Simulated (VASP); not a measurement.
# La: single point with PBEsol

Crystal: La.

```
CELL_PARAMETERS angstrom
3.51480 0.00000 0.00000
-1.75740 3.04391 0.00000
0.00000 0.00000 11.14870
ATOMIC_POSITIONS crystal
La 0.00000 0.00000 0.00000
La 0.00000 0.00000 0.50000
La 0.33333 0.66667 0.25000
La 0.66667 0.33333 0.75000
```

```
Program                : VASP 6.6.1
Task                   : single point
Functional             : PBEsol
Potentials or basis    : VASP PAW PBE potentials, release 64 (La)
Cutoff                 : 520 eV
k mesh                 : 12 × 12 × 4
Occupations            : gaussian, width 0.15 eV
Spin                   : no spin polarisation
Dipole correction      : no
Further INCAR settings : ALGO = Fast; EDIFF = 1e-06; NBANDS = 30
```

```
Pressure               : 4.4 GPa
Band gap on the k mesh : zero (bands 22 and 23 overlap by 1.30 eV)
```

Stress tensor (GPa, compression positive):
```
4.06 0.00 0.00
0.00 4.06 0.00
0.00 0.00 4.97
```

Levels at points of the mesh, in eV from the Fermi level:
```tsv
k point	band 18	band 19	band 20	band 21	band 22	band 23	band 24	band 25	band 26	band 27
(0.00, 0.00, 0.00)	-2.11	-1.66	-1.62	0.76	0.98	1.21	1.21	1.33	1.36	1.40
(0.50, 0.00, 0.00)	-2.38	-2.00	-1.41	-0.96	-0.26	-0.21	0.60	1.10	1.37	1.69
(0.00, 0.00, 0.50)	-2.35	-1.92	-1.92	0.77	0.77	1.31	1.32	1.34	1.42	1.52
(0.50, 0.00, 0.50)	-2.19	-1.66	-1.66	-1.42	-1.42	0.69	0.69	1.46	1.46	1.60
```

It took 12 min on 1 thread of Intel(R) Xeon(R) 6975P-C (Granite Rapids), on a shared host, peak memory 0.36 GiB.

Caveat: the cell stands under pressure; the PAW data sets were made with another functional, which shifts forces and pressure a little; spin-orbit coupling is left out, which moves the levels of the heavy elements.
